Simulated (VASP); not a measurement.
# MoSe (P6_3/mmc) in VASP: single point with PBE

Aim: the single point of MoSe with PBE.

All numbers are computed with VASP 6.6.1; they aren't measurements. Logs are shortened: lines on timing, memory, paths and dates and some standing lists are left out, and cuts for length are marked.

**1. The cell of the first run**

Symmetry: P6_3/mmc, No. 194, hexagonal system. The conventional cell has a = 3.284 Å, b = 3.284 Å, c = 7.151 Å, α = 90.00°, β = 90.00°, γ = 120.00°. Mo (site symmetry -3m) has 6 Se at 2.61 Å and 6 Mo at 3.28 Å within 3.4 Å. Within 3.4 Å of Se (site symmetry -6m2) lie 6 Mo at 2.61 Å and 6 Se at 3.28 Å.

**2. Single point, PBE, collinear spin**

The input, INCAR:

```
PREC = Accurate ; ENCUT = 520
EDIFF = 1E-7 ; ISMEAR = 0
SIGMA = 0.1 ; LREAL = F
LASPH = T ; NELM = 150
ALGO = Normal ; ISIF = 2
LWAVE = F ; LCHARG = F
ISPIN = 2 ; MAGMOM = 2 -2 0 0
LORBIT = 11 ; LMAXMIX = 4
GGA = PE ; NBANDS = 32
```

The input, KPOINTS:

```
regular mesh
0
Gamma
  12 12 6
```

The input, POSCAR:

```
MoSe
1.0
    3.2843875037      0.0000000000      0.0000000000
   -1.6421937519      2.8443630141      0.0000000000
    0.0000000000      0.0000000000      7.1509743574
Mo Se
2 2
Direct
    0.0000000000      0.0000000000      0.0000000000
    0.0000000000      0.0000000000      0.5000000000
    0.3333333333      0.6666666667      0.2500000000
    0.6666666667      0.3333333333      0.7500000000
```

Potentials or basis: VASP PAW PBE potentials, release 64 (Mo_sv, Se).

The run is started by

```
$ cat potpaw_PBE.64/Mo_sv/POTCAR potpaw_PBE.64/Se/POTCAR > POTCAR
$ mpirun -np 1 vasp_std > vasp.out
```

OUTCAR:

```text
PREC = Accurate
   ENCUT = 520
   EDIFF = 1E-7
   ISMEAR = 0
   LREAL = F
   LASPH = T
   NELM = 150
   ISIF = 2
   ISPIN = 2
   LORBIT = 11
   GGA = PE

 ion  position               nearest neighbor table
   1  0.000  0.000  0.000-   3 2.61   4 2.61   4 2.61   3 2.61   4 2.61   3 2.61
   2  0.000  0.000  0.500-   3 2.61   4 2.61   4 2.61   3 2.61   4 2.61   3 2.61
   3  0.333  0.667  0.250-   1 2.61   2 2.61   1 2.61   2 2.61   1 2.61   2 2.61
   4  0.667  0.333  0.750-   1 2.61   2 2.61   1 2.61   2 2.61   1 2.61   2 2.61

  LATTYP: Found a hexagonal cell.
 ALAT       =     3.2843875037
 C/A-ratio  =     2.1772626858

  Lattice vectors:

 A1 = (   3.2843875037,   0.0000000000,   0.0000000000)
 A2 = (  -1.6421937519,   2.8443630141,   0.0000000000)
 A3 = (   0.0000000000,   0.0000000000,   7.1509743574)

Analysis of symmetry for initial positions (statically):
=====================================================================
 Subroutine PRICEL returns:
 Original cell was already a primitive cell.

 Routine SETGRP: Setting up the symmetry group for a
 hexagonal supercell.

 Subroutine GETGRP returns: Found 24 space group operations
 (whereof 12 operations were pure point group operations)
 out of a pool of 24 trial point group operations.

The static configuration has the point symmetry D_3d.
 The point group associated with its full space group is D_6h.

Analysis of symmetry for dynamics (positions and initial velocities):
=====================================================================
 Subroutine PRICEL returns:
 Original cell was already a primitive cell.

 Routine SETGRP: Setting up the symmetry group for a
 hexagonal supercell.

 Subroutine GETGRP returns: Found 24 space group operations
 (whereof 12 operations were pure point group operations)
 out of a pool of 24 trial point group operations.

The dynamic configuration has the point symmetry D_3d.
 The point group associated with its full space group is D_6h.

Analysis of structural, dynamic, and magnetic symmetry:
=====================================================================
 Subroutine PRICEL returns:
 Original cell was already a primitive cell.

 Routine SETGRP: Setting up the symmetry group for a
 hexagonal supercell.

 Subroutine GETGRP returns: Found 24 space group operations
 (whereof 12 operations were pure point group operations)
 out of a pool of 24 trial point group operations.

The overall configuration has the point symmetry D_3d.
 The point group associated with its full space group is D_6h.

 Subroutine INISYM returns: Found 24 space group operations
 (whereof 12 operations are pure point group operations),
 and found     1 'primitive' translations

----------------------------------------------------------------------------------------

                                     Primitive cell

  volume of cell :      66.8043

  direct lattice vectors                    reciprocal lattice vectors
     3.284387504  0.000000000  0.000000000     0.304470772  0.175786282  0.000000000
    -1.642193752  2.844363014  0.000000000     0.000000000  0.351572565  0.000000000
     0.000000000  0.000000000  7.150974357     0.000000000  0.000000000  0.139841083

  length of vectors
     3.284387504  3.284387504  7.150974357     0.351572565  0.351572565  0.139841083

  position of ions in fractional coordinates (direct lattice)
     0.000000000  0.000000000  0.000000000
     0.000000000  0.000000000  0.500000000
     0.333333333  0.666666667  0.250000000
     0.666666667  0.333333333  0.750000000

  ion indices of the primitive-cell ions
   primitive index   ion index
                 1           1
                 2           2
                 3           3
                 4           4

----------------------------------------------------------------------------------------

 KPOINTS: regular mesh

Automatic generation of k-mesh.
 Grid dimensions read from file:
 generate k-points for:   12   12    6

 Generating k-lattice:

  Cartesian coordinates                     Fractional coordinates (reciprocal lattice)
     0.025372564  0.014648857  0.000000000     0.083333333  0.000000000  0.000000000
     0.000000000  0.029297714  0.000000000     0.000000000  0.083333333  0.000000000
     0.000000000  0.000000000  0.023306847     0.000000000  0.000000000  0.166666667

  Length of vectors
     0.029297714  0.029297714  0.023306847

  Shift w.r.t. Gamma in fractional coordinates (k-lattice)
     0.000000000  0.000000000  0.000000000

 Subroutine IBZKPT returns following result:
 ===========================================

 Found     76 irreducible k-points:

 Following reciprocal coordinates:
            Coordinates               Weight
  0.000000  0.000000  0.000000      1.000000
  0.083333 -0.000000  0.000000      6.000000
  0.166667  0.000000  0.000000      6.000000
  0.250000  0.000000  0.000000      6.000000
  0.333333 -0.000000  0.000000      6.000000
  0.416667 -0.000000  0.000000      6.000000
[... 16 lines left out ...]
  0.250000  0.000000  0.166667     12.000000
  0.333333 -0.000000  0.166667     12.000000
 [... further k-points ...]
   k-points           NKPTS =     76   k-points in BZ     NKDIM =     76   number of bands    NBANDS=     32
   number of dos      NEDOS =    301   number of ions     NIONS =      4
   total plane-waves  NPLWV =  31104
   dimension x,y,z NGX =    24 NGY =   24 NGZ =   54
   dimension x,y,z NGXF=    48 NGYF=   48 NGZF=  108
   ions per type =               2   2
   NGX,Y,Z   is equivalent  to a cutoff of  12.15, 12.15, 12.55 a.u.
   NGXF,Y,Z  is equivalent  to a cutoff of  24.30, 24.30, 25.11 a.u.
 SYSTEM =  unknown system
   PREC   = accura    normal or accurate (medium, high low for compatibility)
   ISTART =      0    job   : 0-new  1-cont  2-samecut
   ICHARG =      2    charge: 1-file 2-atom 10-const
   ISPIN  =      2    spin polarized calculation?
   LNONCOLLINEAR =      F non collinear calculations
   LSORBIT =      F    spin-orbit coupling
   LASPH  =      T    aspherical Exc in radial PAW
   ENCUT  =  520.0 eV  38.22 Ry    6.18 a.u.   6.11  6.11 13.30*2*pi/ulx,y,z
   NELM   =    150;   NELMIN=  2; NELMDL= -5     # of ELM steps
   EDIFF  = 0.1E-06   stopping-criterion for ELM
   LREAL  =      F    real-space projection
   EDIFFG = 0.1E-05   stopping-criterion for IOM
   NSW    =      0    number of steps for IOM
   IBRION =     -1    ionic relax: 0-MD 1-quasi-New 2-CG
   NFREE  =      0    steps in history (QN), initial steepest desc. (CG)
   ISIF   =      2    stress and relaxation
   ISYM   =      2    0-nonsym 1-usesym 2-fastsym
   POTIM  = 0.5000    time-step for ionic-motion
   TEBEG  =    0.0;   TEEND  =   0.0 temperature during run
   PSTRESS=    0.0 pullay stress
   NELECT =      40.0000    total number of electrons
   NUPDOWN=      -1.0000    fix difference up-down
   EMIN   =  10.00;   EMAX   =-10.00  energy-range for DOS
   EFERMI =   0.00;   METHOD = LEGACY
   ISMEAR =     0;   SIGMA  =   0.10  broadening in eV -4-tet -1-fermi 0-gaus
   EFERMI_NEDOS =   21; number of points for ismear=-14 and -15
   IALGO  =     38    algorithm
   IMIX   =      4    mixing-type and parameters
     AMIX     =   0.40;   BMIX     =  1.00
     AMIX_MAG =   1.60;   BMIX_MAG =  1.00
  volume/ion in A,a.u.               =      16.70       112.70
  Fermi-wavevector in a.u.,A,eV,Ry     =   1.379833  2.607507 25.904675  1.903940
  Thomas-Fermi vector in A             =   2.504766
   LORBIT       =     11    0 simple, 1 ext, 2 COOP (PROOUT), +10 PAW based schemes
   GGA     = PE    functional components
   LHFCALC =     F    Hartree Fock is set to
   AEXX    =    0.0000 exact exchange contribution
   IVDW    =     0    specifies the selected vdW correction
   LEPSILON=     F    determine dielectric tensor
   LRPA    =     F    only Hartree local field effects (RPA)
 spin polarized calculation
 Gauss-broadening in eV      SIGMA  =   0.10
  energy-cutoff  :      520.00
  volume of cell :       66.80
 maximum number of plane-waves:      1824
   NGX = 13   NGY = 13   NGZ = 27

 number of electron      40.0000005 magnetization      -0.0000000

 number of electron      40.0000005 magnetization       0.0000000

 Free energy of the ion-electron system (eV)
  ---------------------------------------------------
  ext. energy  EPLUGINS =         0.00000000
  ---------------------------------------------------
  free energy    TOTEN  =       -28.61230074 eV

  energy without entropy =      -28.59474162  energy(sigma->0) =      -28.60352118

 E-fermi :  10.4454     XC(G=0): -12.1563

 val. band max:       10.4402215577   @ k =   0.2500   0.0000   0.1667
 cond. band min:      10.4479983275   @ k =   0.3333   0.1667   0.1667
 fundamental gap:      0.0077767698
 Fermi energy:        10.4453776481

 spin component 1

 k-point     1 :       0.0000    0.0000    0.0000
  band No.  band energies     occupation
      1     -51.0052      1.00000
      2     -51.0005      1.00000
      3     -25.3322      1.00000
      4     -25.2242      1.00000
      5     -24.9610      1.00000
      6     -24.9610      1.00000
[... 24 lines left out ...]
     31      19.7606      0.00000
     32      19.8257      0.00000

 k-point     2 :       0.0833   -0.0000    0.0000
  band No.  band energies     occupation
      1     -51.0035      1.00000
      2     -50.9989      1.00000
      3     -25.3280      1.00000
      4     -25.2213      1.00000
      5     -24.9793      1.00000
      6     -24.9706      1.00000
[... 24 lines left out ...]
     31      19.6782      0.00000
     32      20.0608      0.00000
[... 733 lines left out ...]
     31      19.5205      0.00000
     32      20.2674      0.00000

 k-point    24 :       0.3333   -0.0000    0.1667
  band No.  band energies     occupation
      1     -50.9866      1.00000
      2     -50.9827      1.00000
      3     -25.2786      1.00000
      4     -25.1984      1.00000
      5     -25.1610      1.00000
      6     -25.1464      1.00000
[... 24 lines left out ...]
     31      19.0750      0.00000
     32      20.1766      0.00000

 [... further k-points ...]

 spin component 2

 k-point     1 :       0.0000    0.0000    0.0000
  band No.  band energies     occupation
      1     -51.0052      1.00000
      2     -51.0005      1.00000
      3     -25.3322      1.00000
      4     -25.2242      1.00000
      5     -24.9610      1.00000
      6     -24.9610      1.00000
[... 24 lines left out ...]
     31      19.7606      0.00000
     32      19.8257      0.00000

 k-point     2 :       0.0833   -0.0000    0.0000
  band No.  band energies     occupation
      1     -51.0035      1.00000
      2     -50.9989      1.00000
      3     -25.3280      1.00000
      4     -25.2213      1.00000
      5     -24.9793      1.00000
      6     -24.9706      1.00000
[... 24 lines left out ...]
     31      19.6782      0.00000
     32      20.0608      0.00000
[... 733 lines left out ...]
     31      19.5205      0.00000
     32      20.2674      0.00000

 k-point    24 :       0.3333   -0.0000    0.1667
  band No.  band energies     occupation
      1     -50.9866      1.00000
      2     -50.9827      1.00000
      3     -25.2786      1.00000
      4     -25.1984      1.00000
      5     -25.1610      1.00000
      6     -25.1464      1.00000
[... 24 lines left out ...]
     31      19.0750      0.00000
     32      20.1766      0.00000

 [... further k-points ...]
[... 5 lines left out ...]
  --------------------------------------------------------------------------------------
  -------------------------------------------------------------------------------------
  Total        0.1277208      0.1277208      0.1405654     -0.0000000     -0.0000000     -0.0000000
  in kB        3.0631449      3.0631449      3.3711985     -0.0000000     -0.0000000     -0.0000000
  external PRESSURE =       3.1658295 kB  Pullay stress =       0.0000000 kB

 VOLUME and BASIS-vectors are now :
 -----------------------------------------------------------------------------
  energy-cutoff  :      520.00
  volume of cell :       66.80
      direct lattice vectors                 reciprocal lattice vectors
     3.284387504  0.000000000  0.000000000     0.304470772  0.175786282  0.000000000
    -1.642193752  2.844363014  0.000000000     0.000000000  0.351572565  0.000000000
     0.000000000  0.000000000  7.150974357     0.000000000  0.000000000  0.139841083

 POSITION                                       TOTAL-FORCE (eV/Angst)
 -----------------------------------------------------------------------------------
      0.00000      0.00000      0.00000         0.000000      0.000000      0.000000
      0.00000      0.00000      3.57549         0.000000      0.000000      0.000000
     -0.00000      1.89624      1.78774        -0.000000      0.000000     -0.000000
      1.64219      0.94812      5.36323         0.000000     -0.000000     -0.000000
 -----------------------------------------------------------------------------------
    total drift:                               -0.000000      0.000000      0.000000

  FREE ENERGIE OF THE ION-ELECTRON SYSTEM (eV)
  ---------------------------------------------------
  free  energy   TOTEN  =       -28.6123007379 eV

  energy  without entropy=      -28.5947416190  energy(sigma->0) =      -28.60352118

 total charge

# of ion       s       p       d       tot
------------------------------------------
    1        2.221   6.120   4.041  12.382
    2        2.221   6.120   4.041  12.382
    3        1.436   2.378   0.127   3.941
    4        1.436   2.378   0.127   3.941
--------------------------------------------------
tot          7.314  16.995   8.336  32.646

 magnetization (x)

# of ion       s       p       d       tot
------------------------------------------
    1       -0.000   0.000  -0.000  -0.000
    2        0.000  -0.000   0.000   0.000
    3        0.000   0.000   0.000   0.000
    4        0.000   0.000   0.000   0.000
--------------------------------------------------
tot          0.000   0.000   0.000   0.000
```

It took 2.8 min on 1 thread of Intel Xeon (Emerald Rapids), shared host; peak memory 0.35 GiB.

What came out:

- Free energy: -28.6123 eV
- Pressure: 0.3 GPa
- Band gap on the k mesh: zero (filled and empty bands overlap)
- Net moment: 0.00 μB per cell
- Valence electrons inside the program's atomic spheres: Mo 12.38; Se 3.94
